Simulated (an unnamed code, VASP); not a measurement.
# Two plane-wave programs on GaAs

```
Ga As
1.0
     4.21433    0.00000    0.00000
     0.00000    5.95996    0.00000
     0.00000    0.00000    3.94581
Ga As
2 2
Cartesian
  0.0000 0.0000 0.0000
  2.1072 2.9800 1.9729
  2.1072 1.4900 0.0000
  0.0000 4.4700 1.9729
```

Alike in both runs: task single point; functional PBE; k mesh 4 × 4 × 4; occupations gaussian, width 0.1 eV; no spin polarisation.

|  | VASP | unnamed code |
| --- | --- | --- |
| version | VASP 6.6.1 | unnamed code |
| potentials or method | VASP PAW PBE potentials, release 64 (Ga_d, As) | scalar-relativistic, plane waves, PAW |
| plane-wave cutoff (eV) | 500 | 420 |
| valence electrons in the cell | 36 | 56 |

|  | VASP | unnamed code | unnamed code less VASP |
| --- | --- | --- | --- |
| gap on the k mesh at the Fermi level (eV) | 0.19 | 0.19 | 0.000 |
| least direct gap on the mesh (eV) | 0.19 | 0.19 | 0.000 |
| pressure (GPa) | -1.7 | -1.8 | -0.11 |
| rms of the force components (eV/Å) | 0.204 | 0.201 | -0.0028 |

VASP's potentials hold 36 valence electrons a cell and the unnamed code's 56, so a difference there can come from the potentials and not from the codes. The unnamed code's warnings: structure snapped to symmetry.

Cost of the runs:

|  | VASP | unnamed code |
| --- | --- | --- |
| wall time | not given | 2.8 s |
| run on | 1 core | 2 threads |
| processor | Intel Xeon 8259CL | AMD EPYC 7R13 (Zen 3) |
| launch command | `mpirun -np 1 vasp_std > vasp.out` | `dft run input.yaml --threads 2 --pin off --max-ram 32768MiB --backend cpu --events-out ev --progress --plain --runs-dir out` |

Each run was timed once on a host shared with other jobs, which can slow it. A time includes anything else that the run computed. The unnamed code was a development build.
